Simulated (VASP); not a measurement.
Write the native input for VASP 6.6.1 that does the following.

| Property | Result |
| --- | --- |
| Task | single point |
| Functional | LDA |
| Potentials or basis | VASP PAW LDA potentials, release 64 (Y_sv) |
| Cutoff | 500 eV |
| k mesh | 8 × 8 × 8 |
| Occupations | methfessel-paxton, width 0.05 eV |
| Spin | no spin polarisation |
| Dipole correction | no |
| Further INCAR settings | ALGO = Normal; EDIFF = 1e-06; NBANDS = 12 |

The structure of Y lies in POSCAR:

```
Y
1.0
    0.0000000000      2.0248425827      2.0248425827
    2.0248425827      0.0000000000      2.0248425827
    2.0248425827      2.0248425827      0.0000000000
Y
1
Direct
    0.0000000000      0.0000000000      0.0000000000
```

This isn't the form of Y at room conditions, which is hcp.

The input as run:

INCAR

```
PREC     = Accurate       # precision mode
ENCUT    = 500            # plane-wave cutoff, eV
EDIFF    = 1E-6           # SCF threshold, eV
ISMEAR   = 1              # smearing method
SIGMA    = 0.05           # smearing width, eV
LREAL    = False          # projectors in reciprocal space
LASPH    = True           # aspherical terms in the spheres
NELM     = 120            # most SCF steps
ALGO     = Normal         # electronic algorithm
ISIF     = 2              # what is computed and relaxed
LWAVE    = False          # write WAVECAR
LCHARG   = False          # write CHGCAR
NBANDS   = 12             # bands
GGA_COMPAT= False
```

KPOINTS

```
regular mesh
0
Gamma
  8 8 8
```

Potentials or basis: VASP PAW LDA potentials, release 64 (Y_sv).

Launch:

```bash
$ cat potpaw_LDA.64/Y_sv/POTCAR > POTCAR
$ mpirun -np 1 vasp_std > vasp.out
```

It gave:

| Quantity | Value |
| --- | --- |
| Pressure | 59.8 GPa |
| Band gap on the k mesh | zero (an odd number of electrons rules out a gap without spin polarisation) |

Caveat: the cell stands under pressure.

Wall time 17 s on 1 thread of Intel Xeon 8259CL, with other jobs on the host, peak memory 0.12 GiB.
